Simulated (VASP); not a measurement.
Wanted: the native input for a VASP 6.6.1 run.

```
Task                   : single point
Functional             : PBE
Potentials or basis    : VASP PAW PBE potentials, release 64 (Pt, Se)
Cutoff                 : 500 eV
k mesh                 : 6 × 6 × 4
Occupations            : fermi-dirac, width 0.02 eV
Spin                   : no spin polarisation
Dipole correction      : no
Further INCAR settings : ALGO = Normal; EDIFF = 1e-06; NBANDS = 18
```

The structure of PtSe2 lies in POSCAR:

```
PtSe2
1.0
    3.7286503718      0.0000000000      0.0000000000
   -1.8643251859      3.2291059439      0.0000000000
    0.0000000000      0.0000000000      5.2771565663
Pt Se
1 2
Direct
    0.0000000000      0.0000000000      0.0000000000
    0.3333333333      0.6666666667      0.2462188986
    0.6666666667      0.3333333333      0.7537811014
```

The input as run:

INCAR

```
PREC     = Accurate       # precision mode
ENCUT    = 500            # plane-wave cutoff, eV
EDIFF    = 1E-6           # SCF threshold, eV
ISMEAR   = -1             # smearing method
SIGMA    = 0.02           # smearing width, eV
LREAL    = F              # projectors in reciprocal space
LASPH    = T              # aspherical terms in the spheres
NELM     = 120            # most SCF steps
ALGO     = Normal         # electronic algorithm
ISIF     = 2              # what is computed and relaxed
LWAVE    = F              # write WAVECAR
LCHARG   = T              # write CHGCAR
GGA      = PE             # functional
LELF     = T              # ELF
LVHAR    = T            
NBANDS   = 18             # bands
GGA_COMPAT= F
```

KPOINTS

```
Automatic mesh
0
Gamma
  6 6 4
```

Potentials or basis: VASP PAW PBE potentials, release 64 (Pt, Se).

Launch:

```sh
$ cat potpaw_PBE.64/Pt/POTCAR potpaw_PBE.64/Se/POTCAR > POTCAR
$ mpirun -np 1 vasp_std > vasp.out
```

It gave:

```json
{"Pressure": "3.8 GPa", "Largest force": "0.172 eV/Å", "Band gap on the k mesh": "zero (bands 11 and 12 overlap by 0.15 eV)"}
```

Caveat: the cell stands under pressure; spin-orbit coupling is left out, which moves the levels of the heavy elements.

Wall time 21 s on 1 thread of Intel(R) Xeon(R) Processor (Emerald Rapids) (shared host), peak memory 0.19 GiB.
